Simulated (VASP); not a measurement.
# Ti (Fm-3m) in VASP: single point with LDA

Aim: the single point of Ti with LDA.

Everything below comes from runs of VASP 6.6.1. Logs are shortened: lines on timing, memory, paths and dates and some standing lists are left out, and cuts for length are marked.

## Step 1: The cell of the first run

It takes space group Fm-3m (No. 225, cubic). The conventional cell has a = 4.060 Å, b = 4.060 Å, c = 4.060 Å, α = 90.00°, β = 90.00°, γ = 90.00°. Within 3.8 Å of Ti (site symmetry m-3m) lie 12 Ti at 2.87 Å.

This isn't the form of Ti at room conditions, which is hcp.

## Step 2: Single point, LDA

The input, INCAR:

```
SYSTEM = Ti
ALGO = Normal ; EDIFF = 1E-6
ENCUT = 500 ; GGA_COMPAT = .False.
ISIF = 2 ; ISMEAR = 1
LASPH = .True. ; LCHARG = .False.
LREAL = .False. ; LWAVE = .False.
NBANDS = 12 ; NELM = 120
PREC = Accurate ; SIGMA = 0.1
```

The input, KPOINTS:

```
k-points
0
Gamma
  15 15 15
  0 0 0
```

The input, POSCAR:

```
Ti
1.0
    0.0000000000      2.0300000000      2.0300000000
    2.0300000000      0.0000000000      2.0300000000
    2.0300000000      2.0300000000      0.0000000000
Ti
1
Direct
    0.0000000000      0.0000000000      0.0000000000
```

Potentials or basis: VASP PAW LDA potentials, release 64 (Ti_sv).

The run is started by

```sh
> cat potpaw_LDA.64/Ti_sv/POTCAR > POTCAR
> mpirun -np 1 vasp_std > vasp.out
```

OUTCAR:

```text
SYSTEM = Ti
   EDIFF = 1E-6
   ENCUT = 500
   ISIF = 2
   ISMEAR = 1
   LASPH = .True.
   LREAL = .False.
   NELM = 120
   PREC = Accurate

 ion  position               nearest neighbor table
   1  0.000  0.000  0.000-

  LATTYP: Found a face centered cubic cell.
 ALAT       =     4.0600000000

  Lattice vectors:

 A1 = (   0.0000000000,   2.0300000000,   2.0300000000)
 A2 = (   2.0300000000,   0.0000000000,   2.0300000000)
 A3 = (   2.0300000000,   2.0300000000,   0.0000000000)

Analysis of symmetry for initial positions (statically):
=====================================================================
 Subroutine PRICEL returns:
 Original cell was already a primitive cell.

 Routine SETGRP: Setting up the symmetry group for a
 face centered cubic supercell.

 Subroutine GETGRP returns: Found 48 space group operations
 (whereof 48 operations were pure point group operations)
 out of a pool of 48 trial point group operations.

The static configuration has the point symmetry O_h .

Analysis of symmetry for dynamics (positions and initial velocities):
=====================================================================
 Subroutine PRICEL returns:
 Original cell was already a primitive cell.

 Routine SETGRP: Setting up the symmetry group for a
 face centered cubic supercell.

 Subroutine GETGRP returns: Found 48 space group operations
 (whereof 48 operations were pure point group operations)
 out of a pool of 48 trial point group operations.

The dynamic configuration has the point symmetry O_h .

 Subroutine INISYM returns: Found 48 space group operations
 (whereof 48 operations are pure point group operations),
 and found     1 'primitive' translations

----------------------------------------------------------------------------------------

                                     Primitive cell

  volume of cell :      16.7309

  direct lattice vectors                    reciprocal lattice vectors
     0.000000000  2.030000000  2.030000000    -0.246305419  0.246305419  0.246305419
     2.030000000  0.000000000  2.030000000     0.246305419 -0.246305419  0.246305419
     2.030000000  2.030000000  0.000000000     0.246305419  0.246305419 -0.246305419

  length of vectors
     2.870853532  2.870853532  2.870853532     0.426613499  0.426613499  0.426613499

  position of ions in fractional coordinates (direct lattice)
     0.000000000  0.000000000  0.000000000

  ion indices of the primitive-cell ions
   primitive index   ion index
                 1           1

----------------------------------------------------------------------------------------

 KPOINTS: k-points

Automatic generation of k-mesh.
 Grid dimensions read from file:
 generate k-points for:   15   15   15

 Generating k-lattice:

  Cartesian coordinates                     Fractional coordinates (reciprocal lattice)
    -0.016420361  0.016420361  0.016420361     0.066666667  0.000000000  0.000000000
     0.016420361 -0.016420361  0.016420361     0.000000000  0.066666667  0.000000000
     0.016420361  0.016420361 -0.016420361     0.000000000  0.000000000  0.066666667

  Length of vectors
     0.028440900  0.028440900  0.028440900

  Shift w.r.t. Gamma in fractional coordinates (k-lattice)
     0.000000000  0.000000000  0.000000000

 Subroutine IBZKPT returns following result:
 ===========================================

 Found    120 irreducible k-points:

 Following reciprocal coordinates:
            Coordinates               Weight
  0.000000  0.000000  0.000000      1.000000
  0.066667  0.000000  0.000000      8.000000
  0.133333  0.000000  0.000000      8.000000
  0.200000  0.000000  0.000000      8.000000
  0.266667  0.000000  0.000000      8.000000
  0.333333  0.000000  0.000000      8.000000
[... 16 lines left out ...]
  0.133333  0.133333  0.000000      6.000000
  0.200000  0.133333  0.000000     24.000000
 [... further k-points ...]
   k-points           NKPTS =    120   k-points in BZ     NKDIM =    120   number of bands    NBANDS=     12
   number of dos      NEDOS =    301   number of ions     NIONS =      1
   total plane-waves  NPLWV =  13824
   dimension x,y,z NGX =    24 NGY =   24 NGZ =   24
   dimension x,y,z NGXF=    48 NGYF=   48 NGZF=   48
   ions per type =               1
   NGX,Y,Z   is equivalent  to a cutoff of  13.90, 13.90, 13.90 a.u.
   NGXF,Y,Z  is equivalent  to a cutoff of  27.80, 27.80, 27.80 a.u.
 SYSTEM =  Ti
   PREC   = accura    normal or accurate (medium, high low for compatibility)
   ISTART =      0    job   : 0-new  1-cont  2-samecut
   ICHARG =      2    charge: 1-file 2-atom 10-const
   ISPIN  =      1    spin polarized calculation?
   LNONCOLLINEAR =      F non collinear calculations
   LSORBIT =      F    spin-orbit coupling
   LASPH  =      T    aspherical Exc in radial PAW
   ENCUT  =  500.0 eV  36.75 Ry    6.06 a.u.   5.23  5.23  5.23*2*pi/ulx,y,z
   NELM   =    120;   NELMIN=  2; NELMDL= -5     # of ELM steps
   EDIFF  = 0.1E-05   stopping-criterion for ELM
   LREAL  =      F    real-space projection
   EDIFFG = 0.1E-04   stopping-criterion for IOM
   NSW    =      0    number of steps for IOM
   IBRION =     -1    ionic relax: 0-MD 1-quasi-New 2-CG
   NFREE  =      0    steps in history (QN), initial steepest desc. (CG)
   ISIF   =      2    stress and relaxation
   ISYM   =      2    0-nonsym 1-usesym 2-fastsym
   POTIM  = 0.5000    time-step for ionic-motion
   TEBEG  =    0.0;   TEEND  =   0.0 temperature during run
   PSTRESS=    0.0 pullay stress
   NELECT =      12.0000    total number of electrons
   NUPDOWN=      -1.0000    fix difference up-down
   EMIN   =  10.00;   EMAX   =-10.00  energy-range for DOS
   EFERMI =   0.00;   METHOD = LEGACY
   ISMEAR =     1;   SIGMA  =   0.10  broadening in eV -4-tet -1-fermi 0-gaus
   EFERMI_NEDOS =   21; number of points for ismear=-14 and -15
   IALGO  =     38    algorithm
   IMIX   =      4    mixing-type and parameters
     AMIX     =   0.40;   BMIX     =  1.00
     AMIX_MAG =   1.60;   BMIX_MAG =  1.00
  volume/ion in A,a.u.               =      16.73       112.91
  Fermi-wavevector in a.u.,A,eV,Ry     =   1.465421  2.769245 29.217967  2.147460
  Thomas-Fermi vector in A             =   2.581280
   LORBIT       =      0    0 simple, 1 ext, 2 COOP (PROOUT), +10 PAW based schemes
   GGA     = CA    functional components
   LHFCALC =     F    Hartree Fock is set to
   AEXX    =    0.0000 exact exchange contribution
   IVDW    =     0    specifies the selected vdW correction
   LEPSILON=     F    determine dielectric tensor
   LRPA    =     F    only Hartree local field effects (RPA)
 non-spin polarized calculation
 Methfessel and Paxton  Order N= 1 SIGMA  =   0.10
  energy-cutoff  :      500.00
  volume of cell :       16.73
 maximum number of plane-waves:       440
 NGX is ok and might be reduce to    24

 number of electron      12.0000002 magnetization

 Free energy of the ion-electron system (eV)
  ---------------------------------------------------
  ext. energy  EPLUGINS =         0.00000000
  ---------------------------------------------------
  free energy    TOTEN  =        -8.48669685 eV

  energy without entropy =       -8.48600249  energy(sigma->0) =       -8.48646540

 E-fermi :   8.3944     XC(G=0): -11.9655

 val. band max:        8.3894884836   @ k =  -0.4667   0.1333   0.0667
 cond. band min:       8.4018052060   @ k =  -0.3333   0.0667   0.0000
 fundamental gap:      0.0123167223
 Fermi energy:         8.3944110890

 k-point     1 :       0.0000    0.0000    0.0000
  band No.  band energies     occupation
      1     -47.5817      2.00000
      2     -23.7632      2.00000
      3     -23.7632      2.00000
      4     -23.7632      2.00000
      5       2.2840      2.00000
      6       9.2465     -0.00000
      7       9.2465     -0.00000
      8       9.2465     -0.00000
      9      10.9365      0.00000
     10      10.9365      0.00000
     11      23.9394      0.00000
     12      28.5154      0.00000

 k-point     2 :       0.0667    0.0000    0.0000
  band No.  band energies     occupation
      1     -47.5753      2.00000
      2     -23.7983      2.00000
      3     -23.7676      2.00000
      4     -23.7676      2.00000
      5       2.4333      2.00000
      6       9.1545     -0.00000
      7       9.3012     -0.00000
      8       9.3012     -0.00000
      9      10.9011      0.00000
     10      10.9011      0.00000
     11      24.0710      0.00000
     12      27.4169      0.00000

 k-point     3 :       0.1333    0.0000    0.0000
  band No.  band energies     occupation
      1     -47.5571      2.00000
      2     -23.8966      2.00000
      3     -23.7798      2.00000
      4     -23.7798      2.00000
      5       2.8652      2.00000
      6       8.9152     -0.00000
      7       9.4319     -0.00000
      8       9.4319     -0.00000
      9      10.8358      0.00000
     10      10.8358      0.00000
     11      24.2205      0.00000
     12      25.6681      0.00000
[... 286 lines left out ...]
 k-point    23 :       0.1333    0.1333    0.0000
  band No.  band energies     occupation
      1     -47.5490      2.00000
      2     -23.8930      2.00000
      3     -23.8088      2.00000
      4     -23.8088      2.00000
      5       3.0538      2.00000
      6       8.6935     -0.00020
      7       9.6045     -0.00000
      8       9.6045     -0.00000
      9      10.3940     -0.00000
     10      11.1103      0.00000
     11      24.6083      0.00000
     12      26.3208      0.00000

 k-point    24 :       0.2000    0.1333    0.0000
  band No.  band energies     occupation
      1     -47.5290      2.00000
      2     -23.9859      2.00000
      3     -23.8319      2.00000
      4     -23.8257      2.00000
      5       3.5412      2.00000
      6       8.4273      0.47582
      7       9.7055     -0.00000
      8       9.7799     -0.00000
      9      10.2652     -0.00000
     10      11.2016      0.00000
     11      24.5077      0.00000
     12      25.2323      0.00000

 [... further k-points ...]

------------------------ aborting loop because EDIFF is reached ----------------------------------------

  FORCE on cell =-STRESS in cart. coord.  units (eV):
  Direction    XX          YY          ZZ          XY          YZ          ZX
  --------------------------------------------------------------------------------------
  -------------------------------------------------------------------------------------
  Total       -0.5259604     -0.5259604     -0.5259604     -0.0000000      0.0000000      0.0000000
  in kB      -50.3669300    -50.3669300    -50.3669300     -0.0000000      0.0000000      0.0000000
  external PRESSURE =     -50.3669300 kB  Pullay stress =       0.0000000 kB

 VOLUME and BASIS-vectors are now :
 -----------------------------------------------------------------------------
  energy-cutoff  :      500.00
  volume of cell :       16.73
      direct lattice vectors                 reciprocal lattice vectors
     0.000000000  2.030000000  2.030000000    -0.246305419  0.246305419  0.246305419
     2.030000000  0.000000000  2.030000000     0.246305419 -0.246305419  0.246305419
     2.030000000  2.030000000  0.000000000     0.246305419  0.246305419 -0.246305419

 POSITION                                       TOTAL-FORCE (eV/Angst)
 -----------------------------------------------------------------------------------
      0.00000      0.00000      0.00000         0.000000     -0.000000     -0.000000
 -----------------------------------------------------------------------------------
    total drift:                                0.000000      0.000000     -0.000000

  FREE ENERGIE OF THE ION-ELECTRON SYSTEM (eV)
  ---------------------------------------------------
  free  energy   TOTEN  =        -8.4866968475 eV

  energy  without entropy=       -8.4860024908  energy(sigma->0) =       -8.48646540
```

Run time: 11 s. Hardware: 1 thread of Intel Xeon 8481C, shared host; peak memory 0.14 GiB.

Results:

- Free energy: -8.4867 eV
- Pressure: -5.0 GPa
- Band gap on the k mesh: zero (bands 6 and 7 overlap by 1.16 eV)

Caveat: the cell stands under tension.
